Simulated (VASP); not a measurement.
Set up this calculation in VASP 6.6.1, as the native input.

| Item | Value |
| --- | --- |
| Task | single point |
| Functional | LDA |
| Potentials or basis | VASP PAW LDA potentials, release 64 (Li_sv, H) |
| Cutoff | 650 eV |
| k mesh | 6 × 6 × 1 |
| Occupations | gaussian, width 0.1 eV |
| Spin | no spin polarisation |
| Dipole correction | yes |
| Further INCAR settings | ALGO = Normal; EDIFF = 1e-06; NBANDS = 14; NELMDL = -8 |

The structure of Li3H2 lies in POSCAR:

```
Li3H2
1.0
    2.8803994732      0.0000000000      0.0000000000
    1.4401997366      2.4944991168      0.0000000000
    0.0000000000      0.0000000000     22.5277544823
Li H
3 2
Direct
    0.0000000000      0.0000000000      0.3617759598
    0.6666666667      0.6666666667      0.4661732411
    1.0000000000      1.0000000000      0.6382240402
    0.3333333333      0.3333333333      0.4139746004
    1.0000000000      1.0000000000      0.5183718817
```

One way to write it, as run:

INCAR

```
SYSTEM = Li3H2
  PREC = Accurate
  ENCUT = 650
  EDIFF = 1E-6
  ISMEAR = 0
  SIGMA = 0.1
  LREAL = .False.
  LASPH = .True.
  NELM = 120
  ALGO = Normal
  ISIF = 2
  LWAVE = .False.
  LCHARG = .False.
  LDIPOL = .True.
  IDIPOL = 3
  DIPOL = 0.5 0.5 0.480
  GGA = CA
  NBANDS = 14
  GGA_COMPAT = .False.
  NELMDL = -8
```

KPOINTS

```
Automatic mesh
0
Gamma
  6 6 1
  0 0 0
```

Potentials or basis: VASP PAW LDA potentials, release 64 (Li_sv, H).

Run with:

```console
$ cat potpaw_LDA.64/Li_sv/POTCAR potpaw_LDA.64/H/POTCAR > POTCAR
$ mpirun -np 1 vasp_std > vasp.out
```

It gave:

```
Largest force          : 1.085 eV/Å
Band gap on the k mesh : zero (an odd number of electrons rules out a gap without spin polarisation)
```

Caveat: the k points lie up to 0.42 Å⁻¹ apart, too coarse for converged energies and pressures of a metal.

Wall time 28 s on 1 thread of Intel Xeon 8481C, on a shared host, peak memory 0.24 GiB.
